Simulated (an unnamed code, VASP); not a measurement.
## MnAl2 in VASP and in the unnamed code

INCAR

```
SYSTEM = MnAl2
PREC     = Accurate       ! precision mode
ENCUT    = 500            ! plane-wave cutoff, eV
EDIFF    = 1E-7           ! SCF threshold, eV
ISMEAR   = 0              ! smearing method
SIGMA    = 0.0215         ! smearing width, eV
LREAL    = .False.        ! projectors in reciprocal space
LASPH    = .True.         ! aspherical terms in the spheres
NELM     = 120            ! most SCF steps
ALGO     = Normal         ! electronic algorithm
ISIF     = 3              ! what is computed and relaxed
LWAVE    = .False.        ! write WAVECAR
LCHARG   = .False.        ! write CHGCAR
GGA      = PE             ! functional
IBRION   = 2              ! ionic algorithm
NSW      = 60             ! ionic steps
EDIFFG   = -0.01          ! ionic threshold
GGA_COMPAT= .False.      
NELMIN   = 4
```

KPOINTS

```
regular mesh
0
Gamma
  5 5 5
  0 0 0
```

File POSCAR:

```
MnAl2
1.0
    0.0000000000      2.9269140000      2.9269140000
    2.9269140000      0.0000000000      2.9269140000
    2.9269140000      2.9269140000      0.0000000000
Mn Al
1 2
Direct
    0.0000000000      0.0000000000      0.0000000000
    0.2500000000      0.2500000000      0.2500000000
    0.7500000000      0.7500000000      0.7500000000
```

Input for the unnamed code:

```yaml
crystal:
  lattice:
    - [0.0, 2.926914, 2.926914]
    - [2.926914, 0.0, 2.926914]
    - [2.926914, 2.926914, 0.0]
  atoms:
    - { symbol: Mn, position: [0.0, 0.0, 0.0] }
    - { symbol: Al, position: [0.25, 0.25, 0.25] }
    - { symbol: Al, position: [0.75, 0.75, 0.75] }
  symmetry: { tolerance: 0.0003 }
kpoints:
  mp_grid: { grid: [5, 5, 5], shift: [0, 0, 0] }
magnetization:
  spin_polarized: false
scf:
  occupations: { method: gaussian, width: 0.0215 }
hamiltonian:
  pseudopotentials: { kind: paw }
  xc: pbe
basis:
  ecutwfc: 420
output:
  forces: true
  stress: true
  eigenvalues: true
  write_density: true
  write_potential: true
  elf: true
  volumetric_format: npy
relax:
  max_steps: 40
  cell: {}
```

Alike in both runs: task relaxation of cell and atoms; functional PBE; k mesh 5 × 5 × 5; occupations gaussian, width 0.0215 eV; no spin polarisation.

|  | VASP | unnamed code |
| --- | --- | --- |
| version | VASP 6.6.1 | unnamed code |
| potentials or method | VASP PAW PBE potentials, release 64 (Mn_pv, Al), cutoff 500 eV | PAW plane waves |
| valence electrons in the cell | 19 | 21 |

```csv
,VASP,unnamed code,unnamed code less VASP
"gap on the k mesh at the Fermi level, each at its own relaxed structure (eV)",none,none,-
relaxed volume (Å³/atom),15.97,15.98,+0.015
relaxed length of the cell vector where the two differ most in proportion (Å),4.077,4.078,+0.0012
```

A gap of «none» marks a metal or a gap that the smearing closes. VASP's potentials hold 19 valence electrons a cell and the unnamed code's 21, so a difference there can come from the potentials and not from the codes.

The k mesh is coarse, so the values compare programs but aren't converged.

Time and hardware:

|  | VASP | unnamed code |
| --- | --- | --- |
| wall time | not given | 3.4 s |
| run on | 1 core | 1 thread |
| processor | Intel Xeon 8259CL | Arm Neoverse V2 |
| launch command | `mpirun -np 1 vasp_std > vasp.out` | `dft run input.yaml --threads 1 --pin off --max-ram 2560MiB --backend cpu --events-out ev --progress --plain --runs-dir out` |

Each time is that of a single run on a host shared with other jobs, which can slow it. The unnamed code's time covers its whole relaxation, of 5 steps. The unnamed code was a development build.
